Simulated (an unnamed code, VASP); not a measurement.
## S: VASP beside the unnamed code

INCAR

```
  PREC = Accurate
  ENCUT = 520
  EDIFF = 1E-6
  ISMEAR = 0
  SIGMA = 0.1
  LREAL = False
  LASPH = True
  NELM = 60
  ALGO = Normal
  ISIF = 2
  LWAVE = False
  LCHARG = False
  GGA = PE
  NBANDS = 16
```

The input KPOINTS:

```
regular mesh
0
Gamma
  6 6 6
```

Contents of POSCAR:

```
S
1.0
   -2.3507240600      2.3507240600      2.2310936600
    2.3507240600     -2.3507240600      2.2310936600
    2.3507240600      2.3507240600     -2.2310936600
S
3
Direct
    0.7500000000      0.2500000000      0.5000000000
    0.2500000000      0.7500000000      0.5000000000
    0.5000000000      0.5000000000      0.0000000000
```

Input for the unnamed code:

```yaml
crystal:
  lattice:
    - [-2.35072406, 2.35072406, 2.23109366]
    - [2.35072406, -2.35072406, 2.23109366]
    - [2.35072406, 2.35072406, -2.23109366]
  atoms:
    - { symbol: S, position: [0.75, 0.25, 0.5] }
    - { symbol: S, position: [0.25, 0.75, 0.5] }
    - { symbol: S, position: [0.5, 0.5, 0.0] }
basis:
  ecutwfc: 420
kpoints:
  mp_grid: { grid: [6, 6, 6] }
hamiltonian:
  xc: pbe
scf:
  occupations: { method: gaussian, width: 0.1 }
  lower_state_search: "off"
output:
  forces: true
  stress: true
  eigenvalues: true
```

Alike in both runs: task single point; functional PBE; k mesh 6 × 6 × 6; occupations gaussian, width 0.1 eV; no spin polarisation.

|  | VASP | unnamed code |
| --- | --- | --- |
| version | VASP 6.6.1 | unnamed code |
| potentials or method | VASP PAW PBE potentials, release 64 (S) | scalar-relativistic, plane waves, PAW |
| plane-wave cutoff (eV) | 520 | 420 |
| valence electrons in the cell | 18 | 18 |

```csv
,VASP,unnamed code,unnamed code less VASP
gap on the k mesh at the Fermi level (eV),none,none,-
pressure (GPa),11.7,12.0,+0.23
"traceless stress, the component that is largest in VASP (GPa)",2.97,3.08,+0.106
```

A gap of «none» marks a metal or a gap that the smearing closes.

Run times:

- unnamed code: 2.2 s of wall time on 1 thread of an Arm Neoverse N1, started by `dft run input.yaml --threads 1 --pin off --max-ram 2560MiB --backend cpu --events-out ev --progress --plain --runs-dir out`.

Each time is that of a single run on a shared host, so it is rough. A run may also have computed things that aren't shown. The unnamed code was a development build.
